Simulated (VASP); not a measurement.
# MnSb (P6_3/mmc) in VASP: notebook

The runs below take MnSb through single point, with PBE.

Program: VASP 6.6.1. These are calculated values, not measurements. Logs are shortened: lines on timing, memory, paths and dates and some standing lists are left out, and cuts for length are marked.

## 1. The cell of the first run

The structure is hexagonal, space group P6_3/mmc (No. 194). Conventional cell: a = 4.058 Å, b = 4.058 Å, c = 4.752 Å, α = 90.00°, β = 90.00°, γ = 120.00°. Within 3.1 Å of Mn (site symmetry -3m) lie 2 Mn at 2.38 Å and 6 Sb at 2.63 Å. Sb (site symmetry -6m2) has 6 Mn at 2.63 Å and 6 Sb at 3.34 Å within 3.5 Å.

## 2. Single point, PBE (16.94 Å³/atom)

INCAR reads:

```
SYSTEM = MnSb
PREC = Accurate
ENCUT = 520
EDIFF = 1E-6
ISMEAR = 0
SIGMA = 0.05
LREAL = .FALSE.
LASPH = .TRUE.
NELM = 80
ALGO = Fast
ISIF = 2
LWAVE = .FALSE.
LCHARG = .FALSE.
GGA = PE
NBANDS = 26
```

KPOINTS reads:

```
Automatic mesh
0
G
  12 12 8
  0 0 0
```

POSCAR reads:

```
MnSb
1.0
    4.0576943280      0.0000000000      0.0000000000
   -2.0288471640      3.5140663688      0.0000000000
    0.0000000000      0.0000000000      4.7516145369
Mn Sb
2 2
Direct
    0.0000000000      0.0000000000      0.0000000000
    0.0000000000      0.0000000000      0.5000000000
    0.3333333333      0.6666666667      0.2500000000
    0.6666666667      0.3333333333      0.7500000000
```

Potentials or basis: VASP PAW PBE potentials, release 64 (Mn_pv, Sb).

Run with:

```sh
cat potpaw_PBE.64/Mn_pv/POTCAR potpaw_PBE.64/Sb/POTCAR > POTCAR
mpirun -np 1 vasp_std > vasp.out
```

OUTCAR:

```text
SYSTEM = MnSb
   PREC = Accurate
   ENCUT = 520
   EDIFF = 1E-6
   ISMEAR = 0
   LREAL = .FALSE.
   LASPH = .TRUE.
   NELM = 80
   ISIF = 2
   GGA = PE

 ion  position               nearest neighbor table
   1  0.000  0.000  0.000-   2 2.38   2 2.38   4 2.63   3 2.63   3 2.63   4 2.63   4 2.63   3 2.63

   2  0.000  0.000  0.500-   1 2.38   1 2.38   4 2.63   3 2.63   3 2.63   4 2.63   4 2.63   3 2.63

   3  0.333  0.667  0.250-   1 2.63   2 2.63   1 2.63   2 2.63   1 2.63   2 2.63   4 3.34   4 3.34
                             4 3.34   4 3.34   4 3.34   4 3.34
   4  0.667  0.333  0.750-   1 2.63   2 2.63   1 2.63   2 2.63   1 2.63   2 2.63   3 3.34   3 3.34
                             3 3.34   3 3.34   3 3.34   3 3.34

  LATTYP: Found a hexagonal cell.
 ALAT       =     4.0576943280
 C/A-ratio  =     1.1710134261

  Lattice vectors:

 A1 = (   4.0576943280,   0.0000000000,   0.0000000000)
 A2 = (  -2.0288471640,   3.5140663688,   0.0000000000)
 A3 = (   0.0000000000,   0.0000000000,   4.7516145369)

Analysis of symmetry for initial positions (statically):
=====================================================================
 Subroutine PRICEL returns:
 Original cell was already a primitive cell.

 Routine SETGRP: Setting up the symmetry group for a
 hexagonal supercell.

 Subroutine GETGRP returns: Found 24 space group operations
 (whereof 12 operations were pure point group operations)
 out of a pool of 24 trial point group operations.

The static configuration has the point symmetry D_3d.
 The point group associated with its full space group is D_6h.

Analysis of symmetry for dynamics (positions and initial velocities):
=====================================================================
 Subroutine PRICEL returns:
 Original cell was already a primitive cell.

 Routine SETGRP: Setting up the symmetry group for a
 hexagonal supercell.

 Subroutine GETGRP returns: Found 24 space group operations
 (whereof 12 operations were pure point group operations)
 out of a pool of 24 trial point group operations.

The dynamic configuration has the point symmetry D_3d.
 The point group associated with its full space group is D_6h.

 Subroutine INISYM returns: Found 24 space group operations
 (whereof 12 operations are pure point group operations),
 and found     1 'primitive' translations

----------------------------------------------------------------------------------------

                                     Primitive cell

  volume of cell :      67.7533

  direct lattice vectors                    reciprocal lattice vectors
     4.057694328  0.000000000  0.000000000     0.246445375  0.142285304  0.000000000
    -2.028847164  3.514066369  0.000000000     0.000000000  0.284570607  0.000000000
     0.000000000  0.000000000  4.751614537     0.000000000  0.000000000  0.210454782

  length of vectors
     4.057694328  4.057694328  4.751614537     0.284570607  0.284570607  0.210454782

  position of ions in fractional coordinates (direct lattice)
     0.000000000  0.000000000  0.000000000
     0.000000000  0.000000000  0.500000000
     0.333333333  0.666666667  0.250000000
     0.666666667  0.333333333  0.750000000

  ion indices of the primitive-cell ions
   primitive index   ion index
                 1           1
                 2           2
                 3           3
                 4           4

----------------------------------------------------------------------------------------

 KPOINTS: Automatic mesh

Automatic generation of k-mesh.
 Grid dimensions read from file:
 generate k-points for:   12   12    8

 Generating k-lattice:

  Cartesian coordinates                     Fractional coordinates (reciprocal lattice)
     0.020537115  0.011857109  0.000000000     0.083333333  0.000000000  0.000000000
     0.000000000  0.023714217  0.000000000     0.000000000  0.083333333  0.000000000
     0.000000000  0.000000000  0.026306848     0.000000000  0.000000000  0.125000000

  Length of vectors
     0.023714217  0.023714217  0.026306848

  Shift w.r.t. Gamma in fractional coordinates (k-lattice)
     0.000000000  0.000000000  0.000000000

 Subroutine IBZKPT returns following result:
 ===========================================

 Found     95 irreducible k-points:

 Following reciprocal coordinates:
            Coordinates               Weight
  0.000000  0.000000  0.000000      1.000000
  0.083333  0.000000  0.000000      6.000000
  0.166667  0.000000  0.000000      6.000000
  0.250000  0.000000  0.000000      6.000000
  0.333333  0.000000  0.000000      6.000000
  0.416667  0.000000  0.000000      6.000000
[... 16 lines left out ...]
  0.250000  0.000000  0.125000     12.000000
  0.333333  0.000000  0.125000     12.000000
 [... further k-points ...]
   k-points           NKPTS =     95   k-points in BZ     NKDIM =     95   number of bands    NBANDS=     26
   number of dos      NEDOS =    301   number of ions     NIONS =      4
   total plane-waves  NPLWV =  32400
   dimension x,y,z NGX =    30 NGY =   30 NGZ =   36
   dimension x,y,z NGXF=    60 NGYF=   60 NGZF=   72
   ions per type =               2   2
   NGX,Y,Z   is equivalent  to a cutoff of  12.29, 12.29, 12.60 a.u.
   NGXF,Y,Z  is equivalent  to a cutoff of  24.58, 24.58, 25.19 a.u.
 SYSTEM =  MnSb
   PREC   = accura    normal or accurate (medium, high low for compatibility)
   ISTART =      0    job   : 0-new  1-cont  2-samecut
   ICHARG =      2    charge: 1-file 2-atom 10-const
   ISPIN  =      1    spin polarized calculation?
   LNONCOLLINEAR =      F non collinear calculations
   LSORBIT =      F    spin-orbit coupling
   LASPH  =      T    aspherical Exc in radial PAW
   ENCUT  =  520.0 eV  38.22 Ry    6.18 a.u.   7.54  7.54  8.83*2*pi/ulx,y,z
   NELM   =     80;   NELMIN=  2; NELMDL= -5     # of ELM steps
   EDIFF  = 0.1E-05   stopping-criterion for ELM
   LREAL  =      F    real-space projection
   EDIFFG = 0.1E-04   stopping-criterion for IOM
   NSW    =      0    number of steps for IOM
   IBRION =     -1    ionic relax: 0-MD 1-quasi-New 2-CG
   NFREE  =      0    steps in history (QN), initial steepest desc. (CG)
   ISIF   =      2    stress and relaxation
   ISYM   =      2    0-nonsym 1-usesym 2-fastsym
   POTIM  = 0.5000    time-step for ionic-motion
   TEBEG  =    0.0;   TEEND  =   0.0 temperature during run
   PSTRESS=    0.0 pullay stress
   NELECT =      36.0000    total number of electrons
   NUPDOWN=      -1.0000    fix difference up-down
   EMIN   =  10.00;   EMAX   =-10.00  energy-range for DOS
   EFERMI =   0.00;   METHOD = LEGACY
   ISMEAR =     0;   SIGMA  =   0.05  broadening in eV -4-tet -1-fermi 0-gaus
   EFERMI_NEDOS =   21; number of points for ismear=-14 and -15
   IALGO  =     68    algorithm
   IMIX   =      4    mixing-type and parameters
     AMIX     =   0.40;   BMIX     =  1.00
     AMIX_MAG =   1.60;   BMIX_MAG =  1.00
  volume/ion in A,a.u.               =      16.94       114.31
  Fermi-wavevector in a.u.,A,eV,Ry     =   1.325965  2.505711 23.921546  1.758184
  Thomas-Fermi vector in A             =   2.455387
   LORBIT       =      0    0 simple, 1 ext, 2 COOP (PROOUT), +10 PAW based schemes
   GGA     = PE    functional components
   LHFCALC =     F    Hartree Fock is set to
   AEXX    =    0.0000 exact exchange contribution
   IVDW    =     0    specifies the selected vdW correction
   LEPSILON=     F    determine dielectric tensor
   LRPA    =     F    only Hartree local field effects (RPA)
 non-spin polarized calculation
 RMM-DIIS sequential band-by-band and
 Gauss-broadening in eV      SIGMA  =   0.05
  energy-cutoff  :      520.00
  volume of cell :       67.75
 maximum number of plane-waves:      1843
   NGX = 15   NGY = 15   NGZ = 17

 number of electron      36.0000017 magnetization

 Free energy of the ion-electron system (eV)
  ---------------------------------------------------
  ext. energy  EPLUGINS =         0.00000000
  ---------------------------------------------------
  free energy    TOTEN  =       -25.58623227 eV

  energy without entropy =      -25.57973592  energy(sigma->0) =      -25.58298410

 E-fermi :  10.1651     XC(G=0): -11.8171

 val. band max:       10.1634473988   @ k =   0.2500   0.2500   0.1250
 cond. band min:      10.1708936732   @ k =   0.4167   0.0833   0.2500
 fundamental gap:      0.0074462745
 Fermi energy:        10.1650529348

 k-point     1 :       0.0000    0.0000    0.0000
  band No.  band energies     occupation
      1     -38.0430      2.00000
      2     -37.4505      2.00000
      3     -37.3801      2.00000
      4     -37.3801      2.00000
      5     -37.3104      2.00000
      6     -37.3104      2.00000
[... 18 lines left out ...]
     25      14.5518      0.00000
     26      16.9137      0.00000

 k-point     2 :       0.0833    0.0000    0.0000
  band No.  band energies     occupation
      1     -38.0429      2.00000
      2     -37.4504      2.00000
      3     -37.3804      2.00000
      4     -37.3802      2.00000
      5     -37.3106      2.00000
      6     -37.3104      2.00000
[... 18 lines left out ...]
     25      14.5065      0.00000
     26      16.6678      0.00000

 k-point     3 :       0.1667    0.0000    0.0000
  band No.  band energies     occupation
      1     -38.0427      2.00000
      2     -37.4504      2.00000
      3     -37.3813      2.00000
      4     -37.3804      2.00000
      5     -37.3111      2.00000
      6     -37.3105      2.00000
[... 572 lines left out ...]
 k-point    23 :       0.2500    0.0000    0.1250
  band No.  band energies     occupation
      1     -38.0204      2.00000
      2     -37.4734      2.00000
      3     -37.3799      2.00000
      4     -37.3781      2.00000
      5     -37.3145      2.00000
      6     -37.3132      2.00000
[... 18 lines left out ...]
     25      15.4857      0.00000
     26      16.6984      0.00000

 k-point    24 :       0.3333    0.0000    0.1250
  band No.  band energies     occupation
      1     -38.0202      2.00000
      2     -37.4733      2.00000
      3     -37.3812      2.00000
      4     -37.3785      2.00000
      5     -37.3153      2.00000
      6     -37.3132      2.00000
[... 18 lines left out ...]
     25      15.2326      0.00000
     26      16.3701      0.00000

 [... further k-points ...]

------------------------ aborting loop because EDIFF is reached ----------------------------------------

  FORCE on cell =-STRESS in cart. coord.  units (eV):
  Direction    XX          YY          ZZ          XY          YZ          ZX
  --------------------------------------------------------------------------------------
  -------------------------------------------------------------------------------------
  Total        2.4925690      2.4925690      2.6135876      0.0000000     -0.0000000      0.0000000
  in kB       58.9423269     58.9423269     61.8040822      0.0000000     -0.0000000      0.0000000
  external PRESSURE =      59.8962453 kB  Pullay stress =       0.0000000 kB

 VOLUME and BASIS-vectors are now :
 -----------------------------------------------------------------------------
  energy-cutoff  :      520.00
  volume of cell :       67.75
      direct lattice vectors                 reciprocal lattice vectors
     4.057694328  0.000000000  0.000000000     0.246445375  0.142285304  0.000000000
    -2.028847164  3.514066369  0.000000000     0.000000000  0.284570607  0.000000000
     0.000000000  0.000000000  4.751614537     0.000000000  0.000000000  0.210454782

 POSITION                                       TOTAL-FORCE (eV/Angst)
 -----------------------------------------------------------------------------------
      0.00000      0.00000      0.00000         0.000000      0.000000      0.000000
      0.00000      0.00000      2.37581         0.000000      0.000000      0.000000
     -0.00000      2.34271      1.18790        -0.000000     -0.000000      0.000000
      2.02885      1.17136      3.56371         0.000000      0.000000     -0.000000
 -----------------------------------------------------------------------------------
    total drift:                               -0.000000     -0.000000      0.000000

  FREE ENERGIE OF THE ION-ELECTRON SYSTEM (eV)
  ---------------------------------------------------
  free  energy   TOTEN  =       -25.5862322745 eV

  energy  without entropy=      -25.5797359205  energy(sigma->0) =      -25.58298410
```

It took 4 min on 1 thread of Oxide Virtual Turin-like, shared host; peak memory 0.24 GiB.

Results:

```
Free energy            : -25.5862 eV
Pressure               : 6.0 GPa
Band gap on the k mesh : zero (bands 18 and 19 overlap by 1.07 eV)
```

Caveat: the cell stands under pressure; spin-orbit coupling is left out, which moves the levels of the heavy elements; the run has no spin polarisation. Spin polarisation is off, so any magnetic state and its effect on volume and gap are missing.

## 3. Single point, PBE (17.29 Å³/atom)

This run uses another cell than the first one, of 17.29 Å³/atom.

INCAR reads:

```
ALGO = Fast ; EDIFF = 1E-6
ENCUT = 520 ; GGA = PE
ISIF = 2 ; ISMEAR = 0
LASPH = T ; LCHARG = F
LREAL = F ; LWAVE = F
NBANDS = 26 ; NELM = 80
PREC = Accurate ; SIGMA = 0.05
```

KPOINTS reads:

```
k-points
0
Gamma
  12 12 8
```

POSCAR reads:

```
MnSb
1.0
    4.0896826256      0.0000000000      0.0000000000
   -2.0448413128      3.5417690472      0.0000000000
    0.0000000000      0.0000000000      4.7750232203
Mn Sb
2 2
Direct
    0.0000000000      0.0000000000      0.0000000000
    0.0000000000      0.0000000000      0.5000000000
    0.3333333333      0.6666666667      0.2500000000
    0.6666666667      0.3333333333      0.7500000000
```

Potentials or basis: VASP PAW PBE potentials, release 64 (Mn_pv, Sb).

Run with:

```sh
cat potpaw_PBE.64/Mn_pv/POTCAR potpaw_PBE.64/Sb/POTCAR > POTCAR
mpirun -np 1 vasp_std > vasp.out
```

OUTCAR:

```text
EDIFF = 1E-6
   ENCUT = 520
   GGA = PE
   ISIF = 2
   ISMEAR = 0
   LASPH = T
   LREAL = F
   NELM = 80
   PREC = Accurate

 ion  position               nearest neighbor table
   1  0.000  0.000  0.000-   2 2.39   2 2.39   4 2.65   3 2.65   4 2.65   3 2.65   4 2.65   3 2.65

   2  0.000  0.000  0.500-   1 2.39   1 2.39   4 2.65   3 2.65   4 2.65   3 2.65   4 2.65   3 2.65

   3  0.333  0.667  0.250-   1 2.65   2 2.65   1 2.65   2 2.65   1 2.65   2 2.65   4 3.36   4 3.36
[... 902 lines left out ...]
  FORCE on cell =-STRESS in cart. coord.  units (eV):
  Direction    XX          YY          ZZ          XY          YZ          ZX
  --------------------------------------------------------------------------------------
  -------------------------------------------------------------------------------------
  Total        1.1508971      1.1508971      1.3188241     -0.0000000      0.0000000      0.0000000
  in kB       26.6600984     26.6600984     30.5500641     -0.0000000      0.0000000      0.0000000
  external PRESSURE =      27.9567536 kB  Pullay stress =       0.0000000 kB

 VOLUME and BASIS-vectors are now :
 -----------------------------------------------------------------------------
  energy-cutoff  :      520.00
  volume of cell :       69.16
      direct lattice vectors                 reciprocal lattice vectors
     4.089682626  0.000000000  0.000000000     0.244517752  0.141172390  0.000000000
    -2.044841313  3.541769047  0.000000000     0.000000000  0.282344779  0.000000000
     0.000000000  0.000000000  4.775023220     0.000000000  0.000000000  0.209423065

 POSITION                                       TOTAL-FORCE (eV/Angst)
 -----------------------------------------------------------------------------------
      0.00000      0.00000      0.00000        -0.000000      0.000000      0.000000
      0.00000      0.00000      2.38751        -0.000000      0.000000      0.000000
     -0.00000      2.36118      1.19376        -0.000000      0.000000      0.000000
      2.04484      1.18059      3.58127         0.000000     -0.000000     -0.000000
 -----------------------------------------------------------------------------------
    total drift:                                0.000000     -0.000000      0.000000

  FREE ENERGIE OF THE ION-ELECTRON SYSTEM (eV)
  ---------------------------------------------------
  free  energy   TOTEN  =       -25.6239856622 eV

  energy  without entropy=      -25.6170081634  energy(sigma->0) =      -25.62049691
```

stdout:

```text
POSCAR found type information on POSCAR MnSb
 POSCAR found :  2 types and       4 ions
 scaLAPACK will be used
 LDA part: xc-table for (Slater+PW92), standard interpolation
 POSCAR, INCAR and KPOINTS ok, starting setup
 FFT: planning ... GRIDC
 FFT: planning ... GRID_SOFT
 FFT: planning ... GRID
 WAVECAR not read
 entering main loop
```

It took 3.4 min on 1 thread of Oxide Virtual Turin-like, shared host; peak memory 0.25 GiB.

Results:

```yaml
Free_energy: -25.6240 eV
Pressure: 2.8 GPa
Band_gap_on_the_k_mesh: zero (bands 18 and 19 overlap by 1.00 eV)
```

Caveat: spin-orbit coupling is left out, which moves the levels of the heavy elements; the run has no spin polarisation. Spin polarisation is off, so any magnetic state and its effect on volume and gap are missing.
